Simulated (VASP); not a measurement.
## GaSb: single point with PBE

Crystal: GaSb.

```
CELL_PARAMETERS angstrom
-1.66731 2.62513 2.73880
1.66731 -2.62513 2.73880
1.66731 2.62513 -2.73880
ATOMIC_POSITIONS crystal
Ga 0.00000 0.00000 0.00000
Sb 0.50000 0.50000 0.00000
```

This cell differs from its parent crystal: strain +e along x and -e along y +0.0133, strain +e along z and -e/2 along x and y -0.0500.

```
Program             : VASP 6.6.1
Task                : single point
Functional          : PBE
Potentials or basis : VASP PAW PBE potentials, release 64 (Ga_d, Sb)
Cutoff              : 520 eV
k mesh              : 16 × 16 × 16
Occupations         : gaussian, width 0.15 eV
Spin                : no spin polarisation
```

```json
{
 "Pressure": "1.0 GPa",
 "Band gap on the k mesh": "zero (bands 9 and 10 overlap by 5.14 eV)"
}
```

Stress tensor (GPa, compression positive):
```
-2.54  0.00  0.00
 0.00 -2.14  0.00
 0.00  0.00  7.60
```

Levels at points of the mesh, in eV from the Fermi level:
| k point | band 6 | band 7 | band 8 | band 9 | band 10 | band 11 | band 12 | band 13 |
| --- | --- | --- | --- | --- | --- | --- | --- | --- |
| (0.00, 0.00, 0.00) | -11.97 | -2.25 | -1.79 | -1.41 | 3.71 | 4.03 | 6.51 | 6.70 |
| (0.50, 0.00, 0.00) | -10.33 | -8.02 | 0.40 | 2.21 | 2.73 | 2.93 | 3.25 | 5.34 |
| (0.00, 0.50, 0.00) | -8.60 | -6.46 | -1.85 | -0.55 | -0.35 | 0.85 | 3.35 | 4.01 |
| (0.50, 0.50, 0.00) | -8.69 | -5.07 | -3.03 | -2.39 | -1.63 | 3.27 | 3.80 | 7.12 |
| (0.50, 0.50, 0.50) | -8.99 | -5.69 | -5.15 | -4.71 | 1.43 | 5.40 | 9.25 | 10.16 |

It took 11 min on 1 thread of Intel Xeon 8259CL, on a shared host, peak memory 0.55 GiB.

Caveat: the cell differs from its parent crystal (strain +e along x and -e along y +0.0133, strain +e along z and -e/2 along x and y -0.0500); the stress differs along the axes, from -3 to 8 GPa; spin-orbit coupling is left out, which moves the levels of the heavy elements.
